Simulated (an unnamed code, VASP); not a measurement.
Si2W: VASP beside the unnamed code

```xyz
9
Lattice="4.5764 0.0000 0.0000 -2.2882 3.9632 0.0000 0.0000 0.0000 6.6042" Properties=species:S:1:pos:R:3 pbc="T T T"
Si    2.2882    2.6649    3.3021
Si   -1.1637    3.3141    5.5035
Si    1.1637    3.3141    1.1007
Si    0.0000    1.2984    3.3021
Si    3.4519    0.6492    5.5035
Si    1.1244    0.6492    1.1007
W    -1.1441    1.9816    1.1007
W     1.1441    1.9816    5.5035
W     2.2882    0.0000    3.3021
```

Alike in both runs: functional PBEsol; k mesh 9 × 9 × 6; occupations gaussian, width 0.1 eV; no spin polarisation.

The unnamed code relaxed the structure, and its values are those at the end. VASP's run is a single point on that final structure, the one shown.

|  | VASP | unnamed code |
| --- | --- | --- |
| version | VASP 6.6.1 | unnamed code |
| potentials or method | VASP PAW PBE potentials, release 64 (Si, W_sv) | scalar-relativistic, plane waves, PAW |
| plane-wave cutoff (eV) | 520 | 420 |
| valence electrons in the cell | 66 | 66 |

The unnamed code gave:

```
gap on the k mesh at the Fermi level (eV) : 0.14
least direct gap on the mesh (eV)         : 0.70
pressure (GPa)                            : 0.0
```

Task: What did VASP give for the same quantities?

Result: gap on the k mesh at the Fermi level (eV): 0.14; least direct gap on the mesh (eV): 0.70; pressure (GPa): 0.3.

VASP's potentials were made for PBE, not for PBEsol, and the unnamed code warns of the same on its side.

Spin-orbit coupling is off throughout.

Cost of the runs:

- unnamed code: 9.6 s of wall time on 8 threads of an Intel Xeon 6975P-C (Granite Rapids), started by `dft run input.yaml --threads 8 --pin off --max-ram 24576MiB --backend cpu --events-out ev --progress --plain --runs-dir out`.

Each time is that of a single run on a shared host, so it is rough. The unnamed code's time covers its whole relaxation, of 6 steps. The unnamed code was a development build. These times show the scale of the cost.
